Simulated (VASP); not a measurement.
# AsP in VASP: notebook

AsP is run at these levels: PBE+D3(BJ); tasks: single point.

Program: VASP 6.6.1. These are calculated values, not measurements. Logs are shortened: lines on timing, memory, paths and dates and some standing lists are left out, and cuts for length are marked.

## (1) The cell of the first run

The cell holds a slab with vacuum, 2 atoms: a = 3.169 Å, b = 3.169 Å, c = 28.000 Å, α = 90.00°, β = 90.00°, γ = 120.00°.

## (2) Single point, PBE+D3(BJ)

The input, INCAR:

```
SYSTEM = AsP
  PREC = Accurate
  ENCUT = 400
  EDIFF = 1E-6
  ISMEAR = 0
  SIGMA = 0.02
  LREAL = .FALSE.
  LASPH = .TRUE.
  NELM = 120
  ALGO = Normal
  ISIF = 2
  LWAVE = .FALSE.
  LCHARG = .FALSE.
  LDIPOL = .TRUE.
  IDIPOL = 3
  DIPOL = 0.5 0.5 0.500
  GGA = PE
  IVDW = 12
  NBANDS = 12
  GGA_COMPAT = .FALSE.
  NELMDL = -8
```

The input, KPOINTS:

```
regular mesh
0
G
  9 9 1
  0 0 0
```

The input, POSCAR:

```
AsP
1.0
    3.1690000000      0.0000000000      0.0000000000
   -1.5845000000      2.7444345046      0.0000000000
    0.0000000000      0.0000000000     28.0000000000
P As
1 1
Direct
    0.3333333333      0.6666666667      0.5253214286
    0.6666666667      0.3333333333      0.4746785714
```

Potentials or basis: VASP PAW PBE potentials, release 64 (P, As).

Command:

```bash
> cat potpaw_PBE.64/P/POTCAR potpaw_PBE.64/As/POTCAR > POTCAR
> mpirun -np 1 vasp_std > vasp.out
```

OUTCAR:

```text
SYSTEM = AsP
   PREC = Accurate
   ENCUT = 400
   EDIFF = 1E-6
   ISMEAR = 0
   LREAL = .FALSE.
   LASPH = .TRUE.
   NELM = 120
   ISIF = 2
   GGA = PE
   IVDW = 12
   NELMDL = -8
 IVDW          = 12

 ion  position               nearest neighbor table
   1  0.333  0.667  0.525-   2 2.31   2 2.31   2 2.31
   2  0.667  0.333  0.475-   1 2.31   1 2.31   1 2.31

  LATTYP: Found a hexagonal cell.
 ALAT       =     3.1690000000
 C/A-ratio  =     8.8355948249

  Lattice vectors:

 A1 = (   3.1690000000,   0.0000000000,   0.0000000000)
 A2 = (  -1.5845000000,   2.7444345046,   0.0000000000)
 A3 = (   0.0000000000,   0.0000000000,  28.0000000000)

Analysis of symmetry for initial positions (statically):
=====================================================================
 Subroutine PRICEL returns:
 Original cell was already a primitive cell.

 Routine SETGRP: Setting up the symmetry group for a
 hexagonal supercell.

 Subroutine GETGRP returns: Found  6 space group operations
 (whereof  6 operations were pure point group operations)
 out of a pool of 24 trial point group operations.

The static configuration has the point symmetry C_3v.

Analysis of symmetry for dynamics (positions and initial velocities):
=====================================================================
 Subroutine PRICEL returns:
 Original cell was already a primitive cell.

 Routine SETGRP: Setting up the symmetry group for a
 hexagonal supercell.

 Subroutine GETGRP returns: Found  6 space group operations
 (whereof  6 operations were pure point group operations)
 out of a pool of 24 trial point group operations.

The dynamic configuration has the point symmetry C_3v.

 Subroutine INISYM returns: Found  6 space group operations
 (whereof  6 operations are pure point group operations),
 and found     1 'primitive' translations

----------------------------------------------------------------------------------------

                                     Primitive cell

  volume of cell :     243.5192

  direct lattice vectors                    reciprocal lattice vectors
     3.169000000  0.000000000  0.000000000     0.315556958  0.182186895  0.000000000
    -1.584500000  2.744434505  0.000000000     0.000000000  0.364373789  0.000000000
     0.000000000  0.000000000 28.000000000     0.000000000  0.000000000  0.035714286

  length of vectors
     3.169000000  3.169000000 28.000000000     0.364373789  0.364373789  0.035714286

  position of ions in fractional coordinates (direct lattice)
     0.333333333  0.666666667  0.525321429
     0.666666667  0.333333333  0.474678571

  ion indices of the primitive-cell ions
   primitive index   ion index
                 1           1
                 2           2

----------------------------------------------------------------------------------------

 KPOINTS: regular mesh

Automatic generation of k-mesh.
 Grid dimensions read from file:
 generate k-points for:    9    9    1

 Generating k-lattice:

  Cartesian coordinates                     Fractional coordinates (reciprocal lattice)
     0.035061884  0.020242988  0.000000000     0.111111111  0.000000000  0.000000000
     0.000000000  0.040485977  0.000000000     0.000000000  0.111111111  0.000000000
     0.000000000  0.000000000  0.035714286     0.000000000  0.000000000  1.000000000

  Length of vectors
     0.040485977  0.040485977  0.035714286

  Shift w.r.t. Gamma in fractional coordinates (k-lattice)
     0.000000000  0.000000000  0.000000000

 Subroutine IBZKPT returns following result:
 ===========================================

 Found     12 irreducible k-points:

 Following reciprocal coordinates:
            Coordinates               Weight
  0.000000  0.000000  0.000000      1.000000
  0.111111  0.000000  0.000000      6.000000
  0.222222 -0.000000  0.000000      6.000000
  0.333333 -0.000000  0.000000      6.000000
  0.444444 -0.000000  0.000000      6.000000
  0.111111  0.111111  0.000000      6.000000
  0.222222  0.111111  0.000000     12.000000
  0.333333  0.111111  0.000000     12.000000
  0.444444  0.111111  0.000000      6.000000
  0.222222  0.222222  0.000000      6.000000
  0.333333  0.222222  0.000000     12.000000
  0.333333  0.333333  0.000000      2.000000
   k-points           NKPTS =     12   k-points in BZ     NKDIM =     12   number of bands    NBANDS=     12
   number of dos      NEDOS =    301   number of ions     NIONS =      2
   total plane-waves  NPLWV = 110592
   dimension x,y,z NGX =    24 NGY =   24 NGZ =  192
   dimension x,y,z NGXF=    48 NGYF=   48 NGZF=  384
   ions per type =               1   1
   NGX,Y,Z   is equivalent  to a cutoff of  12.59, 12.59, 11.40 a.u.
   NGXF,Y,Z  is equivalent  to a cutoff of  25.18, 25.18, 22.80 a.u.
 SYSTEM =  AsP
   PREC   = accura    normal or accurate (medium, high low for compatibility)
   ISTART =      0    job   : 0-new  1-cont  2-samecut
   ICHARG =      2    charge: 1-file 2-atom 10-const
   ISPIN  =      1    spin polarized calculation?
   LNONCOLLINEAR =      F non collinear calculations
   LSORBIT =      F    spin-orbit coupling
   LASPH  =      T    aspherical Exc in radial PAW
   ENCUT  =  400.0 eV  29.40 Ry    5.42 a.u.   5.17  5.17 45.66*2*pi/ulx,y,z
   NELM   =    120;   NELMIN=  2; NELMDL= -8     # of ELM steps
   EDIFF  = 0.1E-05   stopping-criterion for ELM
   LREAL  =      F    real-space projection
   EDIFFG = 0.1E-04   stopping-criterion for IOM
   NSW    =      0    number of steps for IOM
   IBRION =     -1    ionic relax: 0-MD 1-quasi-New 2-CG
   NFREE  =      0    steps in history (QN), initial steepest desc. (CG)
   ISIF   =      2    stress and relaxation
   ISYM   =      2    0-nonsym 1-usesym 2-fastsym
   POTIM  = 0.5000    time-step for ionic-motion
   TEBEG  =    0.0;   TEEND  =   0.0 temperature during run
   PSTRESS=    0.0 pullay stress
   NELECT =      10.0000    total number of electrons
   NUPDOWN=      -1.0000    fix difference up-down
   EMIN   =  10.00;   EMAX   =-10.00  energy-range for DOS
   EFERMI =   0.00;   METHOD = LEGACY
   ISMEAR =     0;   SIGMA  =   0.02  broadening in eV -4-tet -1-fermi 0-gaus
   EFERMI_NEDOS =   21; number of points for ismear=-14 and -15
   IALGO  =     38    algorithm
   IMIX   =      4    mixing-type and parameters
     AMIX     =   0.40;   BMIX     =  1.00
     AMIX_MAG =   1.60;   BMIX_MAG =  1.00
  volume/ion in A,a.u.               =     121.76       821.67
  Fermi-wavevector in a.u.,A,eV,Ry     =   0.564803  1.067323  4.340294  0.319003
  Thomas-Fermi vector in A             =   1.602516
   LORBIT       =      0    0 simple, 1 ext, 2 COOP (PROOUT), +10 PAW based schemes
   GGA     = PE    functional components
   LHFCALC =     F    Hartree Fock is set to
   AEXX    =    0.0000 exact exchange contribution
   IVDW    =    12    specifies the selected vdW correction
   LEPSILON=     F    determine dielectric tensor
   LRPA    =     F    only Hartree local field effects (RPA)
 non-spin polarized calculation
 Gauss-broadening in eV      SIGMA  =   0.02
  energy-cutoff  :      400.00
  volume of cell :      243.52
 maximum number of plane-waves:      4453
 NGX is ok and might be reduce to    24
   NGX = 11   NGY = 11   NGZ = 91

 number of electron      10.0000001 magnetization

 dipolmoment           0.000000      0.000000      0.023224 electrons x Angstroem

 Free energy of the ion-electron system (eV)
  ---------------------------------------------------
  ext. energy  EPLUGINS =         0.00000000
  ---------------------------------------------------
  free energy    TOTEN  =        -9.53974213 eV

  energy without entropy =       -9.53954035  energy(sigma->0) =       -9.53964124

 E-fermi :  -2.4739     XC(G=0):  -2.0302

 val. band max:       -2.4940515875   @ k =   0.0000   0.0000   0.0000
 cond. band min:      -2.4537370833   @ k =   0.3333   0.3333   0.0000
 fundamental gap:      0.0403145041
 Fermi energy:        -2.4738943930

 k-point     1 :       0.0000    0.0000    0.0000
  band No.  band energies     occupation
      1     -18.5710      2.00000
      2     -11.4616      2.00000
      3      -5.3127      2.00000
      4      -2.4941      1.84594
      5      -2.4941      1.84594
      6       0.4341      0.00000
      7       1.1317      0.00000
      8       1.1317      0.00000
      9       1.4331      0.00000
     10       1.7078      0.00000
     11       1.7883      0.00000
     12       2.1386      0.00000

 k-point     2 :       0.1111    0.0000    0.0000
  band No.  band energies     occupation
      1     -18.3465      2.00000
      2     -11.2861      2.00000
      3      -5.1467      2.00000
      4      -4.2020      2.00000
      5      -3.0317      2.00000
      6       0.3588      0.00000
      7       0.8411      0.00000
      8       1.6085      0.00000
      9       1.6858      0.00000
     10       1.9750      0.00000
     11       2.3016      0.00000
     12       2.8256      0.00000

 k-point     3 :       0.2222   -0.0000    0.0000
  band No.  band energies     occupation
      1     -17.6807      2.00000
      2     -10.8523      2.00000
      3      -6.8087      2.00000
      4      -4.7299      2.00000
      5      -3.9629      2.00000
      6      -0.9756      0.00000
      7       1.4432      0.00000
      8       2.0063      0.00000
      9       2.0240      0.00000
     10       2.5123      0.00000
     11       2.7776      0.00000
     12       3.0725      0.00000

 k-point     4 :       0.3333   -0.0000    0.0000
  band No.  band energies     occupation
      1     -16.6084      2.00000
      2     -10.9665      2.00000
      3      -8.3636      2.00000
      4      -4.7111      2.00000
      5      -4.6084      2.00000
      6      -1.9581      0.00000
      7       0.4165      0.00000
      8       1.8806      0.00000
      9       2.7228      0.00000
     10       3.3154      0.00000
     11       3.8061      0.00000
     12       4.1472      0.00000

 k-point     5 :       0.4444   -0.0000    0.0000
  band No.  band energies     occupation
      1     -15.3223      2.00000
      2     -12.4721      2.00000
      3      -7.8252      2.00000
      4      -5.5471      2.00000
      5      -5.1092      2.00000
      6      -1.5613      0.00000
      7      -0.6361      0.00000
      8       1.6790      0.00000
      9       2.2883      0.00000
     10       4.5004      0.00000
     11       5.3798      0.00000
     12       5.6639      0.00000

 k-point     6 :       0.1111    0.1111    0.0000
  band No.  band energies     occupation
      1     -17.9011      2.00000
      2     -10.9736      2.00000
      3      -5.9101      2.00000
      4      -4.8498      2.00000
      5      -4.2912      2.00000
      6       0.2294      0.00000
      7       1.1844      0.00000
      8       1.4103      0.00000
      9       2.1703      0.00000
     10       2.4579      0.00000
     11       2.7858      0.00000
     12       3.2414      0.00000

 k-point     7 :       0.2222    0.1111    0.0000
  band No.  band energies     occupation
      1     -17.0277      2.00000
      2     -10.6746      2.00000
      3      -7.8011      2.00000
      4      -5.5686      2.00000
      5      -4.4827      2.00000
      6      -0.8663      0.00000
      7       0.9630      0.00000
      8       1.8951      0.00000
      9       2.4740      0.00000
     10       3.1829      0.00000
     11       3.4521      0.00000
     12       3.7958      0.00000

 k-point     8 :       0.3333    0.1111    0.0000
  band No.  band energies     occupation
      1     -15.7994      2.00000
      2     -11.6570      2.00000
      3      -8.0931      2.00000
      4      -6.2349      2.00000
      5      -4.8525      2.00000
      6      -1.4316      0.00000
      7       0.4498      0.00000
      8       1.2169      0.00000
      9       3.1299      0.00000
     10       3.8720      0.00000
     11       4.7019      0.00000
     12       4.9825      0.00000

 k-point     9 :       0.4444    0.1111    0.0000
  band No.  band energies     occupation
      1     -14.8236      2.00000
      2     -12.8213      2.00000
      3      -7.6220      2.00000
      4      -6.1803      2.00000
      5      -5.7600      2.00000
      6      -1.1837      0.00000
      7       0.1324      0.00000
      8       0.9529      0.00000
      9       2.5417      0.00000
     10       5.5313      0.00000
     11       5.8255      0.00000
     12       6.4461      0.00000

 k-point    10 :       0.2222    0.2222    0.0000
  band No.  band energies     occupation
      1     -15.9777      2.00000
      2     -11.1675      2.00000
      3      -7.8343      2.00000
      4      -7.4148      2.00000
      5      -4.5291      2.00000
      6      -0.8124      0.00000
      7      -0.5587      0.00000
      8       2.6113      0.00000
      9       3.7140      0.00000
     10       4.2713      0.00000
     11       4.5781      0.00000
     12       4.8619      0.00000

 k-point    11 :       0.3333    0.2222    0.0000
  band No.  band energies     occupation
      1     -14.6945      2.00000
      2     -12.4494      2.00000
      3      -8.3755      2.00000
      4      -6.9017      2.00000
      5      -5.3091      2.00000
      6      -1.7835      0.00000
      7       0.2044      0.00000
      8       1.6931      0.00000
      9       4.5723      0.00000
     10       5.1373      0.00000
     11       5.4865      0.00000
     12       6.2149      0.00000

 k-point    12 :       0.3333    0.3333    0.0000
  band No.  band energies     occupation
      1     -13.7278      2.00000
      2     -13.1908      2.00000
      3      -9.0904      2.00000
      4      -5.9931      2.00000
      5      -5.9690      2.00000
      6      -2.4537      0.15406
      7       0.9957      0.00000
      8       1.1933      0.00000
      9       4.5604      0.00000
     10       6.9057      0.00000
     11       6.9420      0.00000
     12       7.2826      0.00000

------------------------ aborting loop because EDIFF is reached ----------------------------------------

 vacuum level on the upper side and lower side of the slab       (xc-potential included)         0.229        -0.245

 Edisp (eV)   -0.49130

 E8    (eV) :    -0.2109

  FORCE on cell =-STRESS in cart. coord.  units (eV):
  Direction    XX          YY          ZZ          XY          YZ          ZX
  --------------------------------------------------------------------------------------
  -------------------------------------------------------------------------------------
  Total       4.11753     4.11753    -0.56156     0.00000    -0.00000     0.00000
  in kB      27.09034    27.09034    -3.69466     0.00000    -0.00000     0.00000
  external pressure =       16.83 kB  Pullay stress =        0.00 kB

 VOLUME and BASIS-vectors are now :
 -----------------------------------------------------------------------------
  energy-cutoff  :      400.00
  volume of cell :      243.52
      direct lattice vectors                 reciprocal lattice vectors
     3.169000000  0.000000000  0.000000000     0.315556958  0.182186895  0.000000000
    -1.584500000  2.744434505  0.000000000     0.000000000  0.364373789  0.000000000
     0.000000000  0.000000000 28.000000000     0.000000000  0.000000000  0.035714286

 POSITION                                       TOTAL-FORCE (eV/Angst)
 -----------------------------------------------------------------------------------
     -0.00000      1.82962     14.70900         0.000000     -0.000000     -0.392013
      1.58450      0.91481     13.29100        -0.000000      0.000000      0.392013
 -----------------------------------------------------------------------------------
    total drift:                               -0.000000     -0.000000     -0.000531

  FREE ENERGIE OF THE ION-ELECTRON SYSTEM (eV)
  ---------------------------------------------------
  free  energy   TOTEN  =       -10.0310373272 eV

  energy  without entropy=      -10.0308355478  energy(sigma->0) =      -10.03093644

 vacuum level on the upper side and lower side of the slab         1.932         1.448
```

Run time: 1.8 min. Hardware: 1 thread of Intel Xeon 8259CL, shared host; peak memory 0.31 GiB.

Results:

```
Free energy                : -10.0310 eV
Largest force              : 0.392 eV/Å
Band gap on the k mesh     : 0.04 eV (least direct gap 2.65 eV)
Dispersion energy per atom : -0.246 eV
```

Forces in eV/Å, atoms in the order of the input:
```
P    0.000  0.000 -0.392
As   0.000  0.000  0.392
```

## (3) Single point, PBE+D3(BJ)

The input, INCAR:

```
PREC = Accurate ; ENCUT = 400
EDIFF = 1E-6 ; ISMEAR = 0
SIGMA = 0.02 ; LREAL = False
LASPH = True ; NELM = 120
ALGO = Normal ; ISIF = 2
LWAVE = False ; LCHARG = False
LDIPOL = True ; IDIPOL = 3
DIPOL = 0.5 0.5 0.500 ; GGA = PE
IVDW = 12 ; NBANDS = 12
GGA_COMPAT = False ; NELMDL = -8
```

The input, KPOINTS:

```
regular mesh
0
Gamma
  9 9 1
```

The input, POSCAR:

```
AsP
1.0
    3.1690000000      0.0000000000      0.0000000000
   -1.5845000000      2.7444345046      0.0000000000
    0.0000000000      0.0000000000     28.0000000000
P As
1 1
Direct
    0.3333333333      0.6666666667      0.5354642857
    0.6666666667      0.3333333333      0.4645357143
```

Potentials or basis: VASP PAW PBE potentials, release 64 (P, As).

Command:

```bash
> cat potpaw_PBE.64/P/POTCAR potpaw_PBE.64/As/POTCAR > POTCAR
> mpirun -np 1 vasp_std > vasp.out
```

It took 1.8 min on 1 thread of Intel Xeon 8259CL, shared host; peak memory 0.31 GiB.

The run converged. Its results:

```yaml
Free_energy: -8.8959 eV
Largest_force: 1.613 eV/Å
Band_gap_on_the_k_mesh: zero (bands 5 and 6 overlap by 3.15 eV)
Dispersion_energy_per_atom: -0.233 eV
```

Forces in eV/Å, atoms in the order of the input:
```
P    0.000  0.000 -1.613
As   0.000  0.000  1.613
```

Levels at points of the mesh, in eV from the Fermi level:
```tsv
k point	band 2	band 3	band 4	band 5	band 6	band 7	band 8	band 9
(0.00, 0.00, 0.00)	-9.88	-3.50	1.81	2.23	2.23	4.08	4.18	4.18
```

## (4) Single point, PBE+D3(BJ)

This run uses another cell than the first one.

The input, INCAR:

```
SYSTEM = AsP
  PREC = Accurate
  ENCUT = 400
  EDIFF = 1E-6
  ISMEAR = 0
  SIGMA = 0.02
  LREAL = .False.
  LASPH = .True.
  NELM = 120
  ALGO = Normal
  ISIF = 2
  LWAVE = .False.
  LCHARG = .False.
  LDIPOL = .True.
  IDIPOL = 3
  DIPOL = 0.5 0.5 0.500
  GGA = PE
  IVDW = 12
  NBANDS = 12
  GGA_COMPAT = .False.
  NELMDL = -8
```

The input, KPOINTS:

```
Automatic mesh
0
Gamma
  9 9 1
  0 0 0
```

The input, POSCAR:

```
AsP
1.0
    3.2570000000      0.0000000000      0.0000000000
   -1.6285000000      2.8206447401      0.0000000000
    0.0000000000      0.0000000000     28.0000000000
P As
1 1
Direct
    0.3333333333      0.6666666667      0.5101250000
    0.6666666667      0.3333333333      0.4898750000
```

Command:

```bash
> cat potpaw_PBE.64/P/POTCAR potpaw_PBE.64/As/POTCAR > POTCAR
> mpirun -np 1 vasp_std > vasp.out
```

Run time: 96 s. Hardware: 1 thread of Intel Xeon 8259CL, shared host; peak memory 0.31 GiB.

It converged, with:

```
Free energy                : -5.5546 eV
Largest force              : 7.750 eV/Å
Band gap on the k mesh     : zero (bands 5 and 6 overlap by 1.61 eV)
Dispersion energy per atom : -0.243 eV
```

Forces in eV/Å, atoms in the order of the input:
```
P    0.000  0.000  7.750
As   0.000  0.000 -7.750
```

Levels at points of the mesh, in eV from the Fermi level:
```
           k point  band 2  band 3  band 4  band 5  band 6  band 7  band 8  band 9
(0.00, 0.00, 0.00)   -7.65   -4.64   -4.64    0.19    0.98    1.14    1.14    3.30
```

## (5) The runs side by side

| cell | gap on the mesh (eV) | largest force (eV/Å) |
| --- | --- | --- |
| a = 3.169, b = 3.169, c = 28.000 Å, angles 90.0, 90.0, 120.0°, 2 atoms, atomic positions A | 0.04 | 0.39 |
| a = 3.169, b = 3.169, c = 28.000 Å, angles 90.0, 90.0, 120.0°, 2 atoms, atomic positions B | none | 1.61 |
| a = 3.257, b = 3.257, c = 28.000 Å, angles 90.0, 90.0, 120.0°, 2 atoms, atomic positions C | none | 7.75 |

Alike in all rows: task single point; level PBE+D3(BJ); potentials or basis VASP PAW PBE potentials, release 64 (P, As); no spin polarisation; k mesh 9 × 9 × 1; cutoff (eV) 400; smearing gaussian 0.02 eV.

Absolute energies hang on the potentials; compare differences alone.
